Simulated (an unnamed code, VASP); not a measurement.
# One calculation of TePtSe3, two programs

```xyz
5
Lattice="5.2532 0.0000 0.0000 0.0000 5.2532 0.0000 0.0000 0.0000 5.2532" Properties=species:S:1:pos:R:3 pbc="T T T"
Te    2.6266    2.6266    2.6266
Pt    0.0000    0.0000    0.0000
Se    2.6266    0.0000    0.0000
Se    0.0000    2.6266    0.0000
Se    0.0000    0.0000    2.6266
```

Alike in both runs: task relaxation of cell and atoms; functional PBE; k mesh 4 × 4 × 4; occupations gaussian, width 0.1 eV; no spin polarisation.

|  | VASP | unnamed code |
| --- | --- | --- |
| version | VASP 6.6.1 | unnamed code |
| potentials or method | VASP PAW PBE potentials, release 64 (Te, Pt, Se) | scalar-relativistic, plane waves, PAW |
| plane-wave cutoff (eV) | 600 | 420 |
| valence electrons in the cell | 34 | 82 |

|  | VASP | unnamed code | unnamed code less VASP |
| --- | --- | --- | --- |
| gap on the k mesh at the Fermi level, each at its own relaxed structure (eV) | none | none | - |
| relaxed volume (Å³/atom) | 24.40 | 24.43 | +0.031 |
| relaxed length of the cell vector where the two differ most in proportion (Å) | 4.959 | 4.961 | +0.0021 |

A gap of «none» marks a metal or a gap that the smearing closes. VASP's potentials hold 34 valence electrons a cell and the unnamed code's 82, so a difference there can come from the potentials and not from the codes.

Neither program's run includes spin-orbit coupling. Noted on VASP's run: the volume moved by over 15 %.

How long it took:

|  | VASP | unnamed code |
| --- | --- | --- |
| wall time | not given | 13 s |
| run on | 1 core | 1 thread |
| processor | Intel Xeon Platinum 8259CL (Skylake/Cascade Lake) | Intel Xeon 6975P-C (Granite Rapids) |
| launch command | `mpirun -np 1 vasp_std > vasp.out` | `dft run input.yaml --threads 1 --pin off --max-ram 2560MiB --backend cpu --events-out ev --progress --plain --runs-dir out` |

Each run was timed once on a shared host, so it is rough. The unnamed code's time covers its whole relaxation, of 5 steps. The unnamed code was a development build. These times show the scale of the cost.
